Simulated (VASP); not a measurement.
# Ru (P6_3/mmc) in VASP: a series of runs

The runs below take Ru through single point, with B3LYP, BLYP.

Everything below comes from runs of VASP 6.6.1. Logs are shortened: lines on timing, memory, paths and dates and some standing lists are left out, and cuts for length are marked.

## (1) The cell of the first run

The structure is hexagonal, space group P6_3/mmc (No. 194). The conventional cell has a = 2.768 Å, b = 2.768 Å, c = 4.348 Å, α = 90.00°, β = 90.00°, γ = 120.00°. Within 3.6 Å of Ru (site symmetry -6m2) lie 12 Ru at 2.70 to 2.77 Å.

## (2) Single point, B3LYP

Contents of POSCAR:

```
Ru
1.0
    2.7683314406      0.0000000000      0.0000000000
   -1.3841657203      2.3974453537      0.0000000000
    0.0000000000      0.0000000000      4.3482744640
Ru
2
Direct
    0.3333333333      0.6666666667      0.2500000000
    0.6666666667      0.3333333333      0.7500000000
```

Contents of INCAR.step1:

```
SYSTEM = Ru
PREC = Accurate
ENCUT = 520
EDIFF = 1E-5
ISMEAR = -1
SIGMA = 0.1
LREAL = .FALSE.
LASPH = .TRUE.
NELM = 60
ALGO = Normal
ISIF = 2
LWAVE = .TRUE.
LCHARG = .FALSE.
GGA = PE
NBANDS = 21
KPAR = 2
```

Contents of INCAR.step2:

```
SYSTEM = Ru
PREC = Accurate
ENCUT = 520
EDIFF = 1E-7
ISMEAR = -1
SIGMA = 0.1
LREAL = .FALSE.
LASPH = .TRUE.
NELM = 60
ALGO = Normal
ISIF = 2
LWAVE = .FALSE.
LCHARG = .FALSE.
GGA = B3
LHFCALC = .TRUE.
AEXX = 0.2
AGGAX = 0.72
AGGAC = 0.81
ALDAC = 0.19
PRECFOCK = Normal
ISTART = 1
NBANDS = 21
KPAR = 2
```

Contents of KPOINTS:

```
regular mesh
0
G
  7 7 4
  0 0 0
```

Potentials or basis: VASP PAW PBE potentials, release 64 (Ru_pv).

Launch:

```
cat potpaw_PBE.64/Ru_pv/POTCAR > POTCAR
cp INCAR.step1 INCAR
mpirun -np 2 vasp_std > vasp.out
cp INCAR.step2 INCAR
mpirun -np 2 vasp_std > vasp.out
```

OUTCAR:

```text
SYSTEM = Ru
   PREC = Accurate
   ENCUT = 520
   EDIFF = 1E-7
   ISMEAR = -1
   LREAL = .FALSE.
   LASPH = .TRUE.
   NELM = 60
   ISIF = 2
   GGA = B3
   LHFCALC = .TRUE.
   AEXX = 0.2
   PRECFOCK = Normal
   ISTART = 1

 ion  position               nearest neighbor table
   1  0.333  0.667  0.250-   2 2.70   2 2.70   2 2.70   2 2.70   2 2.70   2 2.70
   2  0.667  0.333  0.750-   1 2.70   1 2.70   1 2.70   1 2.70   1 2.70   1 2.70

  LATTYP: Found a hexagonal cell.
 ALAT       =     2.7683314406
 C/A-ratio  =     1.5707203264

  Lattice vectors:

 A1 = (   2.7683314406,   0.0000000000,   0.0000000000)
 A2 = (  -1.3841657203,   2.3974453537,   0.0000000000)
 A3 = (   0.0000000000,   0.0000000000,   4.3482744640)

Analysis of symmetry for initial positions (statically):
=====================================================================
 Subroutine PRICEL returns:
 Original cell was already a primitive cell.

 Routine SETGRP: Setting up the symmetry group for a
 hexagonal supercell.

 Subroutine GETGRP returns: Found 24 space group operations
 (whereof 12 operations were pure point group operations)
 out of a pool of 24 trial point group operations.

The static configuration has the point symmetry D_3d.
 The point group associated with its full space group is D_6h.

Analysis of symmetry for dynamics (positions and initial velocities):
=====================================================================
 Subroutine PRICEL returns:
 Original cell was already a primitive cell.

 Routine SETGRP: Setting up the symmetry group for a
 hexagonal supercell.

 Subroutine GETGRP returns: Found 24 space group operations
 (whereof 12 operations were pure point group operations)
 out of a pool of 24 trial point group operations.

The dynamic configuration has the point symmetry D_3d.
 The point group associated with its full space group is D_6h.

 Subroutine INISYM returns: Found 24 space group operations
 (whereof 12 operations are pure point group operations),
 and found     1 'primitive' translations

----------------------------------------------------------------------------------------

                                     Primitive cell

  volume of cell :      28.8592

[... 86 lines left out ...]
   NELM   =     60;   NELMIN=  2; NELMDL=  0     # of ELM steps
   EDIFF  = 0.1E-06   stopping-criterion for ELM
   LREAL  =      F    real-space projection
   EDIFFG = 0.1E-05   stopping-criterion for IOM
   NSW    =      0    number of steps for IOM
   IBRION =     -1    ionic relax: 0-MD 1-quasi-New 2-CG
   NFREE  =      0    steps in history (QN), initial steepest desc. (CG)
   ISIF   =      2    stress and relaxation
   ISYM   =      3    0-nonsym 1-usesym 2-fastsym
   POTIM  = 0.5000    time-step for ionic-motion
   TEBEG  =    0.0;   TEEND  =   0.0 temperature during run
   PSTRESS=    0.0 pullay stress
   NELECT =      28.0000    total number of electrons
   NUPDOWN=      -1.0000    fix difference up-down
   EMIN   =  10.00;   EMAX   =-10.00  energy-range for DOS
   EFERMI =   0.00;   METHOD = LEGACY
   ISMEAR =    -1;   SIGMA  =   0.10  broadening in eV -4-tet -1-fermi 0-gaus
   EFERMI_NEDOS =   21; number of points for ismear=-14 and -15
   IALGO  =     38    algorithm
   IMIX   =      1    mixing-type and parameters
     AMIX     =   0.40;   BMIX     =  1.00
     AMIX_MAG =   1.60;   BMIX_MAG =  1.00
  volume/ion in A,a.u.               =      14.43        97.38
  Fermi-wavevector in a.u.,A,eV,Ry     =   1.620689  3.062657 35.737494  2.626632
  Thomas-Fermi vector in A             =   2.714587
   LORBIT       =      0    0 simple, 1 ext, 2 COOP (PROOUT), +10 PAW based schemes
   GGA     = B3    functional components
   LHFCALC =     T    Hartree Fock is set to
   PRECFOCK=normal    Normal, Fast or Accurate (Low or Medium for compatibility)
   ENCUT4O =  -1.0   cutoff for four orbital integrals eV
   NKREDX  =     1    reduce k-point grid by
   NKREDY  =     1    reduce k-point grid by
   NKREDZ  =     1    reduce k-point grid by
   AEXX    =    0.2000 exact exchange contribution
   HFSCREEN=    0.0000 screening length (either q_TF or 0.3 A-1)
   HFSCREENC=   0.0000 screening length for correlation (either q_TF or 0.3 A-1)
   ENCUTFOCK=  -1.0 apply spherical cutoff to Coloumb kernel
   IVDW    =     0    specifies the selected vdW correction
   LEPSILON=     F    determine dielectric tensor
   LRPA    =     F    only Hartree local field effects (RPA)
 non-spin polarized calculation
  energy-cutoff  :      520.00
  volume of cell :       28.86
 maximum number of plane-waves:       796
 NGX is ok and might be reduce to    24

 number of electron      28.0000012 magnetization

 Free energy of the ion-electron system (eV)
  ---------------------------------------------------
  ext. energy  EPLUGINS =         0.00000000
  ---------------------------------------------------
  free energy    TOTEN  =       -20.20647958 eV

  energy without entropy =      -20.17483043  energy(sigma->0) =      -20.19065500

 E-fermi :  11.7862     XC(G=0): -10.9285

 val. band max:       11.6512431755   @ k =   0.1429   0.1429   0.0000
 cond. band min:      11.9471382338   @ k =   0.2857   0.0000   0.0000
 fundamental gap:      0.2958950583
 Fermi energy:        11.7861544795

 k-point     1 :       0.0000    0.0000    0.0000
  band No.  band energies     occupation
      1     -34.3830      2.00000
      2     -33.4286      2.00000
      3     -33.4286      2.00000
      4     -33.2884      2.00000
      5     -33.2592      2.00000
      6     -33.2592      2.00000
[... 565 lines left out ...]
     20      24.4499      0.00000
     21      24.5816      0.00000

------------------------ aborting loop because EDIFF is reached ----------------------------------------

  FORCE on cell =-STRESS in cart. coord.  units (eV):
  Direction    XX          YY          ZZ          XY          YZ          ZX
  --------------------------------------------------------------------------------------
  -------------------------------------------------------------------------------------
  Total       -1.6028380     -1.6028380     -2.9293867     -0.0000000     -0.0000000      0.0000000
  in kB      -88.9849270    -88.9849270   -162.6310776     -0.0000000     -0.0000000      0.0000000
  external PRESSURE =    -113.5336439 kB  Pullay stress =       0.0000000 kB

 VOLUME and BASIS-vectors are now :
 -----------------------------------------------------------------------------
  energy-cutoff  :      520.00
  volume of cell :       28.86
      direct lattice vectors                 reciprocal lattice vectors
     2.768331441  0.000000000  0.000000000     0.361228423  0.208555327  0.000000000
    -1.384165720  2.397445354  0.000000000     0.000000000  0.417110654  0.000000000
     0.000000000  0.000000000  4.348274464     0.000000000  0.000000000  0.229976283

 POSITION                                       TOTAL-FORCE (eV/Angst)
 -----------------------------------------------------------------------------------
     -0.00000      1.59830      1.08707         0.000000      0.000000     -0.000000
      1.38417      0.79915      3.26121        -0.000000     -0.000000      0.000000
 -----------------------------------------------------------------------------------
    total drift:                                0.000000      0.000000     -0.000000

  FREE ENERGIE OF THE ION-ELECTRON SYSTEM (eV)
  ---------------------------------------------------
  free  energy   TOTEN  =       -20.2064795801 eV

  energy  without entropy=      -20.1748304258  energy(sigma->0) =      -20.19065500
```

OUTCAR.step1:

```text
SYSTEM = Ru
   PREC = Accurate
   ENCUT = 520
   EDIFF = 1E-5
   ISMEAR = -1
   LREAL = .FALSE.
[... 798 lines left out ...]
     -0.00000      1.59830      1.08707        -0.000000     -0.000000      0.000000
      1.38417      0.79915      3.26121         0.000000      0.000000      0.000000
 -----------------------------------------------------------------------------------
    total drift:                               -0.000000      0.000000     -0.000000

  FREE ENERGIE OF THE ION-ELECTRON SYSTEM (eV)
  ---------------------------------------------------
  free  energy   TOTEN  =       -18.4056621707 eV

  energy  without entropy=      -18.3180216172  energy(sigma->0) =      -18.36184189
```

OSZICAR.step1:

```text
N       E                     dE             d eps       ncg     rms          rms(c)
DAV:   1     0.281452950033E+03    0.28145E+03   -0.17761E+04  1008   0.147E+03
DAV:   2    -0.142851766931E+02   -0.29574E+03   -0.28666E+03  1023   0.436E+02
DAV:   3    -0.197526607984E+02   -0.54675E+01   -0.54390E+01  1168   0.663E+01
DAV:   4    -0.197947674208E+02   -0.42107E-01   -0.42034E-01  1276   0.557E+00
DAV:   5    -0.197952259900E+02   -0.45857E-03   -0.45756E-03  1151   0.531E-01    0.155E+01
DAV:   6    -0.184571029894E+02    0.13381E+01   -0.31031E+00  1153   0.174E+01    0.363E+00
DAV:   7    -0.184128882780E+02    0.44215E-01   -0.41791E-01  1163   0.418E+00    0.984E-01
DAV:   8    -0.184058079586E+02    0.70803E-02   -0.15808E-02  1071   0.116E+00    0.281E-01
DAV:   9    -0.184056492950E+02    0.15866E-03   -0.39618E-04  1223   0.207E-01    0.334E-02
DAV:  10    -0.184056640249E+02   -0.14730E-04   -0.50421E-05  1091   0.635E-02    0.177E-02
DAV:  11    -0.184056621707E+02    0.18542E-05   -0.11300E-05   649   0.316E-02
   1 F= -.18405662E+02 E0= -.18361842E+02  d E =-.876406E-01
```

It took 68 min on 2 MPI ranks of AMD EPYC 7R13 (Zen 3), shared host; peak memory 0.14 GiB.

Results:

```yaml
Free_energy: -20.2065 eV
Pressure: -11.4 GPa
Band_gap_on_the_k_mesh: zero (bands 14 and 15 overlap by 3.66 eV)
```

Levels at points of the mesh, in eV from the Fermi level:
```tsv
k point	band 11	band 12	band 13	band 14	band 15	band 16	band 17	band 18
(0.00, 0.00, 0.00)	-2.87	-2.41	-2.41	-1.97	-1.97	1.57	1.57	1.88
(0.00, 0.00, 0.50)	-3.33	-3.33	-3.02	-3.02	0.85	0.85	0.85	0.85
```

Caveat: the k points lie up to 0.37 Å⁻¹ apart, too coarse for converged energies and pressures of a metal; the PAW data sets were made with another functional, which shifts forces and pressure a little.

## (3) Single point, BLYP, collinear spin, ferromagnetic start (13.27 Å³/atom)

This run uses another cell than the first one, of 13.27 Å³/atom.

Contents of INCAR:

```
SYSTEM = Ru
PREC     = Accurate       ! precision mode
ENCUT    = 520            ! plane-wave cutoff, eV
EDIFF    = 1E-7           ! SCF threshold, eV
ISMEAR   = -1             ! smearing method
SIGMA    = 0.05           ! smearing width, eV
LREAL    = .False.        ! projectors in reciprocal space
LASPH    = .True.         ! aspherical terms in the spheres
NELM     = 150            ! most SCF steps
ALGO     = Normal         ! electronic algorithm
ISIF     = 2              ! what is computed and relaxed
LWAVE    = .False.        ! write WAVECAR
LCHARG   = .False.        ! write CHGCAR
ISPIN    = 2              ! spin polarisation
MAGMOM   = 1 1            ! initial moments
LORBIT   = 11             ! projections on sites
LMAXMIX  = 4              ! l up to which the mixer works
GGA      = B5             ! functional
ALDAX    = 1.0          
AGGAX    = 1.0          
AGGAC    = 1.0          
ALDAC    = 0.0          
NBANDS   = 25             ! bands
```

Contents of KPOINTS:

```
Automatic mesh
0
Gamma
  21 21 12
  0 0 0
```

Contents of POSCAR:

```
Ru
1.0
    2.6926741467      0.0000000000      0.0000000000
   -1.3463370733      2.3319242152      0.0000000000
    0.0000000000      0.0000000000      4.2252443223
Ru
2
Direct
    0.3333333333      0.6666666667      0.2500000000
    0.6666666667      0.3333333333      0.7500000000
```

Potentials or basis: VASP PAW PBE potentials, release 64 (Ru_pv).

Launch:

```
cat potpaw_PBE.64/Ru_pv/POTCAR > POTCAR
mpirun -np 1 vasp_std > vasp.out
```

It took 6.5 min on 1 thread of AMD EPYC (Zen 3), shared host; peak memory 0.35 GiB.

The run converged. Its results:

- Free energy: -15.6598 eV
- Pressure: 28.6 GPa
- Band gap on the k mesh: zero (filled and empty bands overlap)
- Net moment: 0.00 μB per cell
- Valence electrons inside the program's atomic spheres: Ru 12.77

Stress tensor (GPa, compression positive):
```
27.49  0.00  0.00
 0.00 27.49  0.00
 0.00  0.00 30.79
```

Levels at points of the mesh, in eV from the Fermi level:
Spin up:
```csv
k point,band 10,band 11,band 12,band 13,band 14,band 15,band 16,band 17,band 18,band 19
"(0.00, 0.00, 0.00)",-2.72,-2.45,-2.00,-2.00,-1.54,-1.54,1.19,1.19,1.73,10.06
"(0.00, 0.00, 0.50)",-2.91,-2.91,-2.91,-2.65,-2.65,0.53,0.53,0.53,0.53,10.09
```
Spin down:
```
           k point  band 12  band 13  band 14  band 15  band 16  band 17
(0.00, 0.00, 0.00)    -2.00    -2.00    -1.54    -1.54     1.19     1.19
(0.00, 0.00, 0.50)    -2.91    -2.65    -2.65     0.53     0.53     0.53
```

Caveat: the cell stands under pressure; an empty level that is flat over the whole mesh can mark a ghost state of the potentials, or a narrow d or f band; the PAW data sets were made with another functional, which shifts forces and pressure a little.

The gap in the log of VASP goes by the Fermi energy; the results here count the filled bands.